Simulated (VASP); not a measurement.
# BN (Cm) in VASP: further runs, part 2 of 3

VASP 6.6.1. The steps go on from the part before.

### 3 Single point, PBE (the part above a cut slid along it)

File INCAR:

```
PREC = Accurate
ENCUT = 520
EDIFF = 1E-6
ISMEAR = 0
SIGMA = 0.05
LREAL = False
LASPH = True
NELM = 100
ALGO = Normal
ISIF = 2
LWAVE = False
LCHARG = False
GGA = PE
NBANDS = 36
```

File KPOINTS:

```
regular mesh
0
Gamma
  10 10 2
```

File POSCAR:

```
BN
1.0
   -2.5539396017      0.0000000000      0.0000000000
    1.2769698009     -2.2117765748      0.0000000000
   -2.8731820519      1.6588324311     12.6805650000
B N
6 6
Direct
    0.1615523333      0.8384476667      0.2290413333
   -0.0884476667      1.0884476667      0.5623746667
   -0.3384476667      1.3384476667      0.8957080000
    0.6198856667      0.3801143333      0.0623746667
    0.3698856667      0.6301143333      0.3957080000
    0.1198856667      0.8801143333      0.7290413333
    0.2551643333      0.7448356667      0.1042253333
    0.0051643333      0.9948356667      0.4375586667
   -0.2448356667      1.2448356667      0.7708920000
   -0.0365023333      1.0365023333      0.9375586667
    0.4634976667      0.5365023333      0.2708920000
    0.2134976667      0.7865023333      0.6042253333
```

Potentials or basis: VASP PAW PBE potentials, release 64 (B, N).

Launch:

```console
$ cat potpaw_PBE.64/B/POTCAR potpaw_PBE.64/N/POTCAR > POTCAR
$ mpirun -np 1 vasp_std > vasp.out
```

OUTCAR:

```text
PREC = Accurate
   ENCUT = 520
   EDIFF = 1E-6
   ISMEAR = 0
   LREAL = False
   LASPH = True
   NELM = 100
   ISIF = 2
   GGA = PE

 ion  position               nearest neighbor table
   1  0.162  0.838  0.229-  11 1.57  11 1.57  11 1.57   7 1.58
   2  0.912  0.088  0.562-  12 1.57  12 1.57  12 1.57   8 1.58
   3  0.662  0.338  0.896-  10 1.57  10 1.57  10 1.57   9 1.58   4 2.15
   4  0.620  0.380  0.062-   7 1.57   7 1.57   7 1.57  10 1.93   3 2.15
   5  0.370  0.630  0.396-   8 1.57   8 1.57   8 1.57  11 1.58
   6  0.120  0.880  0.729-   9 1.57   9 1.57   9 1.57  12 1.58
   7  0.255  0.745  0.104-   4 1.57   4 1.57   4 1.57   1 1.58
   8  0.005  0.995  0.438-   5 1.57   5 1.57   5 1.57   2 1.58
   9  0.755  0.245  0.771-   6 1.57   6 1.57   6 1.57   3 1.58
  10  0.963  0.037  0.938-   3 1.57   3 1.57   3 1.57   4 1.93
  11  0.463  0.537  0.271-   1 1.57   1 1.57   1 1.57   5 1.58
  12  0.213  0.787  0.604-   2 1.57   2 1.57   2 1.57   6 1.58

  LATTYP: Found a base centered monoclinic cell.
 ALAT       =     4.4235531496
 B/A-ratio  =     0.5773502692
 C/A-ratio  =     2.8774824646
 COS(beta)  =    -0.0868815025

  Lattice vectors:

 A1 = (  -1.2769698009,   2.2117765748,   0.0000000000)
 A2 = (  -2.5539396017,   0.0000000000,   0.0000000000)
 A3 = (   0.9577273507,  -0.5529441437,  12.6805650000)

Analysis of symmetry for initial positions (statically):
=====================================================================
 Subroutine PRICEL returns:
 Original cell was already a primitive cell.

 Routine SETGRP: Setting up the symmetry group for a
 base centered monoclinic supercell.

 Subroutine GETGRP returns: Found  2 space group operations
 (whereof  2 operations were pure point group operations)
 out of a pool of  4 trial point group operations.

The static configuration has the point symmetry C_1h.

Analysis of symmetry for dynamics (positions and initial velocities):
=====================================================================
 Subroutine PRICEL returns:
 Original cell was already a primitive cell.

 Routine SETGRP: Setting up the symmetry group for a
 base centered monoclinic supercell.

 Subroutine GETGRP returns: Found  2 space group operations
 (whereof  2 operations were pure point group operations)
 out of a pool of  4 trial point group operations.

The dynamic configuration has the point symmetry C_1h.

 Subroutine INISYM returns: Found  2 space group operations
 (whereof  2 operations are pure point group operations),
 and found     1 'primitive' translations

----------------------------------------------------------------------------------------

                                     Primitive cell

  volume of cell :      71.6293

  direct lattice vectors                    reciprocal lattice vectors
    -2.553939602  0.000000000  0.000000000    -0.391551938 -0.226062617 -0.059145630
     1.276969801 -2.211776575  0.000000000     0.000000000 -0.452125233  0.059145630
    -2.873182052  1.658832431 12.680565000     0.000000000  0.000000000  0.078860839

  length of vectors
     2.553939602  2.553939602 13.107388331     0.455977447  0.455977447  0.078860839
[... 83 lines left out ...]
   k-points           NKPTS =     62   k-points in BZ     NKDIM =     62   number of bands    NBANDS=     36
   number of dos      NEDOS =    301   number of ions     NIONS =     12
   total plane-waves  NPLWV =  39200
   dimension x,y,z NGX =    20 NGY =   20 NGZ =   98
   dimension x,y,z NGXF=    40 NGYF=   40 NGZF=  196
   ions per type =               6   6
   NGX,Y,Z   is equivalent  to a cutoff of  13.02, 13.02, 12.43 a.u.
   NGXF,Y,Z  is equivalent  to a cutoff of  26.04, 26.04, 24.86 a.u.
 SYSTEM =  unknown system
   PREC   = accura    normal or accurate (medium, high low for compatibility)
   ISTART =      0    job   : 0-new  1-cont  2-samecut
   ICHARG =      2    charge: 1-file 2-atom 10-const
   ISPIN  =      1    spin polarized calculation?
   LNONCOLLINEAR =      F non collinear calculations
   LSORBIT =      F    spin-orbit coupling
   LASPH  =      T    aspherical Exc in radial PAW
   ENCUT  =  520.0 eV  38.22 Ry    6.18 a.u.   4.75  4.75 24.37*2*pi/ulx,y,z
   NELM   =    100;   NELMIN=  2; NELMDL= -5     # of ELM steps
   EDIFF  = 0.1E-05   stopping-criterion for ELM
   LREAL  =      F    real-space projection
   EDIFFG = 0.1E-04   stopping-criterion for IOM
   NSW    =      0    number of steps for IOM
   IBRION =     -1    ionic relax: 0-MD 1-quasi-New 2-CG
   NFREE  =      0    steps in history (QN), initial steepest desc. (CG)
   ISIF   =      2    stress and relaxation
   ISYM   =      2    0-nonsym 1-usesym 2-fastsym
   POTIM  = 0.5000    time-step for ionic-motion
   TEBEG  =    0.0;   TEEND  =   0.0 temperature during run
   PSTRESS=    0.0 pullay stress
   NELECT =      48.0000    total number of electrons
   NUPDOWN=      -1.0000    fix difference up-down
   EMIN   =  10.00;   EMAX   =-10.00  energy-range for DOS
   EFERMI =   0.00;   METHOD = LEGACY
   ISMEAR =     0;   SIGMA  =   0.05  broadening in eV -4-tet -1-fermi 0-gaus
   EFERMI_NEDOS =   21; number of points for ismear=-14 and -15
   IALGO  =     38    algorithm
   IMIX   =      4    mixing-type and parameters
     AMIX     =   0.40;   BMIX     =  1.00
     AMIX_MAG =   1.60;   BMIX_MAG =  1.00
  volume/ion in A,a.u.               =       5.97        40.28
  Fermi-wavevector in a.u.,A,eV,Ry     =   1.432600  2.707222 27.923836  2.052344
  Thomas-Fermi vector in A             =   2.552210
   LORBIT       =      0    0 simple, 1 ext, 2 COOP (PROOUT), +10 PAW based schemes
   GGA     = PE    functional components
   LHFCALC =     F    Hartree Fock is set to
   AEXX    =    0.0000 exact exchange contribution
   IVDW    =     0    specifies the selected vdW correction
   LEPSILON=     F    determine dielectric tensor
   LRPA    =     F    only Hartree local field effects (RPA)
 non-spin polarized calculation
 Gauss-broadening in eV      SIGMA  =   0.05
  energy-cutoff  :      520.00
  volume of cell :       71.63
 maximum number of plane-waves:      1951
   NGX =  9   NGY =  9   NGZ = 49

 number of electron      48.0000001 magnetization

 Free energy of the ion-electron system (eV)
  ---------------------------------------------------
  ext. energy  EPLUGINS =         0.00000000
  ---------------------------------------------------
  free energy    TOTEN  =      -102.22710740 eV

  energy without entropy =     -102.22710740  energy(sigma->0) =     -102.22710740

 E-fermi :   7.9443     XC(G=0): -12.7943

 val. band max:        7.6454918809   @ k =   0.0000   0.0000   0.0000
 cond. band min:      10.1402582330   @ k =   0.5000   0.5000  -0.0000
 fundamental gap:      2.4947663521
 Fermi energy:         7.9443293160

 k-point     1 :       0.0000    0.0000    0.0000
  band No.  band energies     occupation
      1     -12.8979      2.00000
      2     -12.2236      2.00000
      3     -12.0463      2.00000
      4     -10.4180      2.00000
      5     -10.2379      2.00000
      6      -8.6526      2.00000
[... 925 lines left out ...]
     35      20.5581      0.00000
     36      21.0529      0.00000

 [... further k-points ...]

------------------------ aborting loop because EDIFF is reached ----------------------------------------

  FORCE on cell =-STRESS in cart. coord.  units (eV):
  Direction    XX          YY          ZZ          XY          YZ          ZX
  --------------------------------------------------------------------------------------
  -------------------------------------------------------------------------------------
  Total       -2.5316596     -0.2737654      2.9470583      1.9553938      1.5772172     -2.7318207
  in kB      -56.6272430     -6.1234846     65.9187288     43.7375378     35.2786213    -61.1043728
  external PRESSURE =       1.0560004 kB  Pullay stress =       0.0000000 kB

 VOLUME and BASIS-vectors are now :
 -----------------------------------------------------------------------------
  energy-cutoff  :      520.00
  volume of cell :       71.63
      direct lattice vectors                 reciprocal lattice vectors
    -2.553939602  0.000000000  0.000000000    -0.391551938 -0.226062617 -0.059145630
     1.276969801 -2.211776575  0.000000000     0.000000000 -0.452125233  0.059145630
    -2.873182052  1.658832431 12.680565000     0.000000000  0.000000000  0.078860839

 POSITION                                       TOTAL-FORCE (eV/Angst)
 -----------------------------------------------------------------------------------
      0.00000     -1.47452      2.90437         0.019200     -0.011085      0.257995
     -3.83091      0.73726      7.13123         0.000957     -0.000552      0.182613
     -3.83091      0.73726     11.35808         0.386231     -0.222990      0.043263
     -1.27697     -0.73726      0.79095        -1.891533      1.092077      1.091597
     -1.27697     -0.73726      5.01780         0.007443     -0.004297      0.182959
     -1.27697     -0.73726      9.24466         0.013725     -0.007924      0.226458
      0.00000     -1.47452      1.32164         0.226764     -0.130922     -0.031107
      0.00000     -1.47452      5.54849         0.000298     -0.000172     -0.183068
     -3.83091      0.73726      9.77535         0.065745     -0.037958     -0.449590
     -5.10788      1.47452     11.88877         1.156236     -0.667553     -0.966300
     -1.27697     -0.73726      3.43506         0.013839     -0.007990     -0.161870
     -1.27697     -0.73726      7.66192         0.001097     -0.000633     -0.192952
 -----------------------------------------------------------------------------------
    total drift:                                0.000204     -0.000117     -0.000108

  FREE ENERGIE OF THE ION-ELECTRON SYSTEM (eV)
  ---------------------------------------------------
  free  energy   TOTEN  =      -102.2271074030 eV

  energy  without entropy=     -102.2271074030  energy(sigma->0) =     -102.22710740
```

Wall time 2.4 min (1 thread of Intel Xeon Platinum 8124M at 3.00GHz (Skylake/Cascade Lake), shared host); peak memory 0.25 GiB.

What came out:

| Property | Result |
| --- | --- |
| Free energy | -102.2271 eV |
| Pressure | 0.1 GPa |
| Largest force | 2.442 eV/Å |
| Band gap on the k mesh | 2.49 eV (least direct gap 3.75 eV) |

Forces on the atoms (eV/Å):
```
B    0.019 -0.011  0.258
B    0.001 -0.001  0.183
B    0.386 -0.223  0.043
B   -1.892  1.092  1.092
B    0.007 -0.004  0.183
B    0.014 -0.008  0.226
N    0.227 -0.131 -0.031
N    0.000  0.000 -0.183
N    0.066 -0.038 -0.450
N    1.156 -0.668 -0.966
N    0.014 -0.008 -0.162
N    0.001 -0.001 -0.193
```

Stress tensor (GPa, compression positive):
```
-5.66  4.37 -6.11
 4.37 -0.61  3.53
-6.11  3.53  6.59
```

Caveat: the cell differs from its parent crystal (the part above a cut slid along it); the stress differs along the axes, from -6 to 7 GPa; forces of over 1 eV/Å act on the atoms, so gaps and moduli don't describe the material at rest.

[end of part 2 of 3]
